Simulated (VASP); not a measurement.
# BeH2 (I-42d) in VASP: single point with PBE

Aim: the single point of BeH2 with PBE.

Program: VASP 6.6.1. These are calculated values, not measurements. Logs are shortened: lines on timing, memory, paths and dates and some standing lists are left out, and cuts for length are marked.

## (1) The cell of the first run

It takes space group I-42d (No. 122, tetragonal). Conventional cell: a = 4.040 Å, b = 4.040 Å, c = 6.072 Å, α = 90.00°, β = 90.00°, γ = 90.00°. Within 1.9 Å of Be (site symmetry -4) lie 4 H at 1.43 Å. H (site symmetry 2) has 2 Be at 1.43 Å within 1.9 Å.

## (2) Single point, PBE

Input file INCAR:

```
PREC = Accurate ; ENCUT = 600
EDIFF = 1E-6 ; ISMEAR = 0
SIGMA = 0.02 ; LREAL = F
LASPH = T ; NELM = 120
ALGO = Normal ; ISIF = 2
LWAVE = F ; LCHARG = T
GGA = PE ; LELF = T
LVHAR = T ; NBANDS = 13
GGA_COMPAT = F
```

Input file KPOINTS:

```
Automatic mesh
0
Gamma
  8 8 8
```

Input file POSCAR:

```
BeH2
1.0
   -2.0200998545      2.0200998545      3.0358960333
    2.0200998545     -2.0200998545      3.0358960333
    2.0200998545      2.0200998545     -3.0358960333
Be H
2 4
Direct
    0.7500000000      0.2500000000      0.5000000000
    0.0000000000      0.0000000000      0.0000000000
    0.0410067346      0.1250000000      0.4160067346
    0.3750000000      0.9589932654      0.0839932654
    0.8750000000      0.2910067346      0.9160067346
    0.7089932654      0.6250000000      0.5839932654
```

Potentials or basis: VASP PAW PBE potentials, release 64 (Be, H).

Command:

```console
$ cat potpaw_PBE.64/Be/POTCAR potpaw_PBE.64/H/POTCAR > POTCAR
$ mpirun -np 1 vasp_std > vasp.out
```

OUTCAR:

```text
PREC = Accurate
   ENCUT = 600
   EDIFF = 1E-6
   ISMEAR = 0
   LREAL = F
   LASPH = T
   NELM = 120
   ISIF = 2
   GGA = PE

 ion  position               nearest neighbor table
   1  0.750  0.250  0.500-   3 1.43   4 1.43   5 1.43   6 1.43
   2  0.000  0.000  0.000-   3 1.43   4 1.43   5 1.43   6 1.43
   3  0.041  0.125  0.416-   1 1.43   2 1.43
   4  0.375  0.959  0.084-   1 1.43   2 1.43
   5  0.875  0.291  0.916-   1 1.43   2 1.43
   6  0.709  0.625  0.584-   1 1.43   2 1.43

  LATTYP: Found a body centered tetragonal cell.
 ALAT       =     4.0401997090
 C/A-ratio  =     1.5028445384

  Lattice vectors:

 A1 = (  -2.0200998545,   2.0200998545,   3.0358960333)
 A2 = (   2.0200998545,  -2.0200998545,   3.0358960333)
 A3 = (   2.0200998545,   2.0200998545,  -3.0358960333)

Analysis of symmetry for initial positions (statically):
=====================================================================
 Subroutine PRICEL returns:
 Original cell was already a primitive cell.

 Routine SETGRP: Setting up the symmetry group for a
 body centered tetragonal supercell.

 Subroutine GETGRP returns: Found  8 space group operations
 (whereof  4 operations were pure point group operations)
 out of a pool of 16 trial point group operations.

The static configuration has the point symmetry S_4 .
 The point group associated with its full space group is D_2d.

Analysis of symmetry for dynamics (positions and initial velocities):
=====================================================================
 Subroutine PRICEL returns:
 Original cell was already a primitive cell.

 Routine SETGRP: Setting up the symmetry group for a
 body centered tetragonal supercell.

 Subroutine GETGRP returns: Found  8 space group operations
 (whereof  4 operations were pure point group operations)
 out of a pool of 16 trial point group operations.

The dynamic configuration has the point symmetry S_4 .
 The point group associated with its full space group is D_2d.

 Subroutine INISYM returns: Found  8 space group operations
 (whereof  4 operations are pure point group operations),
 and found     1 'primitive' translations

----------------------------------------------------------------------------------------

                                     Primitive cell

  volume of cell :      49.5556

  direct lattice vectors                    reciprocal lattice vectors
    -2.020099855  2.020099855  3.035896033     0.000000000  0.247512517  0.164696022
     2.020099855 -2.020099855  3.035896033     0.247512517  0.000000000  0.164696022
     2.020099855  2.020099855 -3.035896033     0.247512517  0.247512517  0.000000000

  length of vectors
     4.168725413  4.168725413  4.168725413     0.297299892  0.297299892  0.350035559

  position of ions in fractional coordinates (direct lattice)
     0.750000000  0.250000000  0.500000000
     0.000000000  0.000000000  0.000000000
     0.041006735  0.125000000  0.416006735
     0.375000000  0.958993265  0.083993265
     0.875000000  0.291006735  0.916006735
     0.708993265  0.625000000  0.583993265

  ion indices of the primitive-cell ions
   primitive index   ion index
                 1           1
                 2           2
                 3           3
                 4           4
                 5           5
                 6           6

----------------------------------------------------------------------------------------

 KPOINTS: Automatic mesh

Automatic generation of k-mesh.
 Grid dimensions read from file:
 generate k-points for:    8    8    8

 Generating k-lattice:

  Cartesian coordinates                     Fractional coordinates (reciprocal lattice)
     0.000000000  0.030939065  0.020587003     0.125000000  0.000000000  0.000000000
     0.030939065  0.000000000  0.020587003     0.000000000  0.125000000  0.000000000
     0.030939065  0.030939065  0.000000000     0.000000000  0.000000000  0.125000000

  Length of vectors
     0.037162487  0.037162487  0.043754445

  Shift w.r.t. Gamma in fractional coordinates (k-lattice)
     0.000000000  0.000000000  0.000000000

 Subroutine IBZKPT returns following result:
 ===========================================

 Found     59 irreducible k-points:

 Following reciprocal coordinates:
            Coordinates               Weight
  0.000000  0.000000  0.000000      1.000000
  0.125000  0.000000  0.000000      8.000000
  0.250000  0.000000  0.000000      8.000000
  0.375000  0.000000  0.000000      8.000000
  0.500000  0.000000  0.000000      4.000000
  0.125000  0.125000  0.000000      8.000000
[... 16 lines left out ...]
  0.250000  0.125000  0.125000     16.000000
  0.375000  0.125000  0.125000      8.000000
 [... further k-points ...]
   k-points           NKPTS =     59   k-points in BZ     NKDIM =     59   number of bands    NBANDS=     13
   number of dos      NEDOS =    301   number of ions     NIONS =      6
   total plane-waves  NPLWV =  46656
   dimension x,y,z NGX =    36 NGY =   36 NGZ =   36
   dimension x,y,z NGXF=    72 NGYF=   72 NGZF=   72
   ions per type =               2   4
   NGX,Y,Z   is equivalent  to a cutoff of  14.36, 14.36, 14.36 a.u.
   NGXF,Y,Z  is equivalent  to a cutoff of  28.71, 28.71, 28.71 a.u.
 SYSTEM =  unknown system
   PREC   = accura    normal or accurate (medium, high low for compatibility)
   ISTART =      0    job   : 0-new  1-cont  2-samecut
   ICHARG =      2    charge: 1-file 2-atom 10-const
   ISPIN  =      1    spin polarized calculation?
   LNONCOLLINEAR =      F non collinear calculations
   LSORBIT =      F    spin-orbit coupling
   LASPH  =      T    aspherical Exc in radial PAW
   ENCUT  =  600.0 eV  44.10 Ry    6.64 a.u.   8.33  8.33  8.33*2*pi/ulx,y,z
   NELM   =    120;   NELMIN=  2; NELMDL= -5     # of ELM steps
   EDIFF  = 0.1E-05   stopping-criterion for ELM
   LREAL  =      F    real-space projection
   EDIFFG = 0.1E-04   stopping-criterion for IOM
   NSW    =      0    number of steps for IOM
   IBRION =     -1    ionic relax: 0-MD 1-quasi-New 2-CG
   NFREE  =      0    steps in history (QN), initial steepest desc. (CG)
   ISIF   =      2    stress and relaxation
   ISYM   =      2    0-nonsym 1-usesym 2-fastsym
   POTIM  = 0.5000    time-step for ionic-motion
   TEBEG  =    0.0;   TEEND  =   0.0 temperature during run
   PSTRESS=    0.0 pullay stress
   NELECT =       8.0000    total number of electrons
   NUPDOWN=      -1.0000    fix difference up-down
   EMIN   =  10.00;   EMAX   =-10.00  energy-range for DOS
   EFERMI =   0.00;   METHOD = LEGACY
   ISMEAR =     0;   SIGMA  =   0.02  broadening in eV -4-tet -1-fermi 0-gaus
   EFERMI_NEDOS =   21; number of points for ismear=-14 and -15
   IALGO  =     38    algorithm
   IMIX   =      4    mixing-type and parameters
     AMIX     =   0.40;   BMIX     =  1.00
     AMIX_MAG =   1.60;   BMIX_MAG =  1.00
  volume/ion in A,a.u.               =       8.26        55.74
  Fermi-wavevector in a.u.,A,eV,Ry     =   0.891403  1.684507 10.811174  0.794599
  Thomas-Fermi vector in A             =   2.013218
   LORBIT       =      0    0 simple, 1 ext, 2 COOP (PROOUT), +10 PAW based schemes
   GGA     = PE    functional components
   LHFCALC =     F    Hartree Fock is set to
   AEXX    =    0.0000 exact exchange contribution
   IVDW    =     0    specifies the selected vdW correction
   LEPSILON=     F    determine dielectric tensor
   LRPA    =     F    only Hartree local field effects (RPA)
 non-spin polarized calculation
 Gauss-broadening in eV      SIGMA  =   0.02
  energy-cutoff  :      600.00
  volume of cell :       49.56
 maximum number of plane-waves:      1670
 NGX is ok and might be reduce to    36
   NGX = 17   NGY = 17   NGZ = 17

 number of electron       8.0000001 magnetization

 Free energy of the ion-electron system (eV)
  ---------------------------------------------------
  ext. energy  EPLUGINS =         0.00000000
  ---------------------------------------------------
  free energy    TOTEN  =       -21.36166020 eV

  energy without entropy =      -21.36166020  energy(sigma->0) =      -21.36166020

 E-fermi :  -1.7177     XC(G=0):  -7.8337

 val. band max:       -1.8459098030   @ k =   0.0000   0.0000   0.0000
 cond. band min:       2.8995717881   @ k =  -0.3750   0.3750   0.0000
 fundamental gap:      4.7454815911
 Fermi energy:        -1.7177363301

 k-point     1 :       0.0000    0.0000    0.0000
  band No.  band energies     occupation
      1      -8.7624      2.00000
      2      -2.7100      2.00000
      3      -2.7100      2.00000
      4      -1.8459      2.00000
      5       4.4255      0.00000
      6       4.4255      0.00000
      7       5.3062      0.00000
      8       7.1921      0.00000
      9       8.1297      0.00000
     10       9.2652      0.00000
     11      11.0590      0.00000
     12      12.5680      0.00000
     13      12.5681      0.00000

 k-point     2 :       0.1250    0.0000    0.0000
  band No.  band energies     occupation
      1      -8.6132      2.00000
      2      -2.9810      2.00000
      3      -2.8238      2.00000
      4      -2.0067      2.00000
      5       4.2784      0.00000
      6       4.5279      0.00000
      7       5.6914      0.00000
      8       7.2437      0.00000
      9       8.1048      0.00000
     10       9.6313      0.00000
     11      10.4590      0.00000
     12      12.1435      0.00000
     13      13.1669      0.00000
[... 321 lines left out ...]
 k-point    23 :       0.2500    0.1250    0.1250
  band No.  band energies     occupation
      1      -7.1342      2.00000
      2      -4.7947      2.00000
      3      -3.7077      2.00000
      4      -2.9579      2.00000
      5       4.1053      0.00000
      6       4.6460      0.00000
      7       5.8737      0.00000
      8       8.0180      0.00000
      9       9.1796      0.00000
     10      10.7690      0.00000
     11      12.4037      0.00000
     12      12.8619      0.00000
     13      14.2437      0.00000

 k-point    24 :       0.3750    0.1250    0.1250
  band No.  band energies     occupation
      1      -6.6239      2.00000
      2      -5.4199      2.00000
      3      -3.7254      2.00000
      4      -3.1142      2.00000
      5       4.2693      0.00000
      6       4.4668      0.00000
      7       6.8842      0.00000
      8       7.3692      0.00000
      9       8.4726      0.00000
     10      11.9609      0.00000
     11      12.2493      0.00000
     12      12.6338      0.00000
     13      15.1250      0.00000

 [... further k-points ...]

------------------------ aborting loop because EDIFF is reached ----------------------------------------

  FORCE on cell =-STRESS in cart. coord.  units (eV):
  Direction    XX          YY          ZZ          XY          YZ          ZX
  --------------------------------------------------------------------------------------
  -------------------------------------------------------------------------------------
  Total        0.0212232      0.0212232      0.0119040      0.0000000      0.0000000      0.0000000
  in kB        0.6861650      0.6861650      0.3848682      0.0000000      0.0000000      0.0000000
  external PRESSURE =       0.5857328 kB  Pullay stress =       0.0000000 kB

 VOLUME and BASIS-vectors are now :
 -----------------------------------------------------------------------------
  energy-cutoff  :      600.00
  volume of cell :       49.56
      direct lattice vectors                 reciprocal lattice vectors
    -2.020099855  2.020099855  3.035896033     0.000000000  0.247512517  0.164696022
     2.020099855 -2.020099855  3.035896033     0.247512517  0.000000000  0.164696022
     2.020099855  2.020099855 -3.035896033     0.247512517  0.247512517  0.000000000

 POSITION                                       TOTAL-FORCE (eV/Angst)
 -----------------------------------------------------------------------------------
     -0.00000      2.02010      1.51795        -0.000000      0.000000     -0.000000
      0.00000      0.00000      0.00000        -0.000000      0.000000      0.000000
      1.01005      0.67070     -0.75897        -0.000000      0.007918      0.000000
      1.34940     -1.01005      3.79487        -0.007918      0.000000     -0.000000
      0.67070      3.03015      0.75897         0.007918      0.000000      0.000000
      1.01005      1.34940      2.27692        -0.000000     -0.007918     -0.000000
 -----------------------------------------------------------------------------------
    total drift:                               -0.000000     -0.000000     -0.000000

  FREE ENERGIE OF THE ION-ELECTRON SYSTEM (eV)
  ---------------------------------------------------
  free  energy   TOTEN  =       -21.3616601953 eV

  energy  without entropy=      -21.3616601953  energy(sigma->0) =      -21.36166020
```

It took 58 s on 1 thread of Intel Xeon (Emerald Rapids), shared host; peak memory 0.21 GiB.

What came out:

* Free energy: -21.3617 eV
* Pressure: 0.1 GPa
* Largest force: 0.008 eV/Å
* Band gap on the k mesh: 4.75 eV (least direct gap 5.89 eV)

Forces on the atoms (eV/Å):
```
Be   0.000  0.000  0.000
Be   0.000  0.000  0.000
H    0.000  0.008  0.000
H   -0.008  0.000  0.000
H    0.008  0.000  0.000
H    0.000 -0.008  0.000
```

Levels at points of the mesh, in eV from the valence-band top:
```csv
k point,band 1,band 2,band 3,band 4,band 5,band 6,band 7,band 8,band 9
"(0.00, 0.00, 0.00)",-6.92,-0.86,-0.86,0.00,6.27,6.27,7.15,9.04,9.98
"(0.50, 0.00, 0.00)",-5.14,-3.81,-1.22,-0.91,6.44,6.53,7.98,10.38,10.97
"(0.50, 0.50, 0.00)",-3.97,-3.97,-1.82,-1.82,4.90,4.90,10.14,10.14,13.57
"(0.50, 0.50, 0.50)",-4.11,-4.11,-1.98,-1.98,6.42,6.42,11.42,11.42,12.78
```

A k mesh can miss the band edges.
